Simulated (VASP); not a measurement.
Input of a VASP 6.6.1 run:

The input INCAR:

```
ALGO = Normal
EDIFF = 1E-7
EDIFFG = -0.04
ENCUT = 600
GGA = PE
IBRION = 2
ISIF = 3
ISMEAR = 0
LASPH = True
LCHARG = False
LREAL = False
LWAVE = False
NELM = 100
NSW = 90
PREC = Accurate
SIGMA = 0.1
```

The input KPOINTS:

```
k-points
0
Gamma
  4 4 2
```

POSCAR

```
Ga4As3P
1.0
    3.8849205900      0.0000000000      0.0000000000
    0.0000000000      3.8849205900      0.0000000000
    0.0000000000      0.0000000000     10.9882147800
Ga P As
4 1 3
Direct
    0.5000000000      0.0000000000      0.8750000000
    0.0000000000      0.5000000000      0.1250000000
    0.5000000000      0.0000000000      0.3750000000
    0.0000000000      0.5000000000      0.6250000000
    0.0000000000      0.0000000000      0.0000000000
    0.5000000000      0.5000000000      0.2500000000
    0.0000000000      0.0000000000      0.5000000000
    0.5000000000      0.5000000000      0.7500000000
```

Potentials or basis: VASP PAW PBE potentials, release 64 (Ga_d, P, As).

Run with:

```sh
$ cat potpaw_PBE.64/Ga_d/POTCAR potpaw_PBE.64/P/POTCAR potpaw_PBE.64/As/POTCAR > POTCAR
$ mpirun -np 1 vasp_std > vasp.out
```

(1) Estimate the band gap on the k mesh.

(2) What does it give for the relaxed cell?

(3) Estimate the space group after relaxing (to 0.1 Å).

Results:

(1) 0.43 eV.

(2) a = 4.044 Å, b = 4.044 Å, c = 11.244 Å, α = 90.00°, β = 90.00°, γ = 90.00°.

(3) P-4m2 (No. 115).

Caveat: semilocal functionals underestimate gaps, and a narrow one can read as zero.

Timing: the PBE cell relaxation behind this (8 atoms in its input) took 10 min of wall time on one MPI rank of Intel Xeon Platinum 8259CL (Skylake/Cascade Lake). The host was shared with other jobs, which can slow a run.
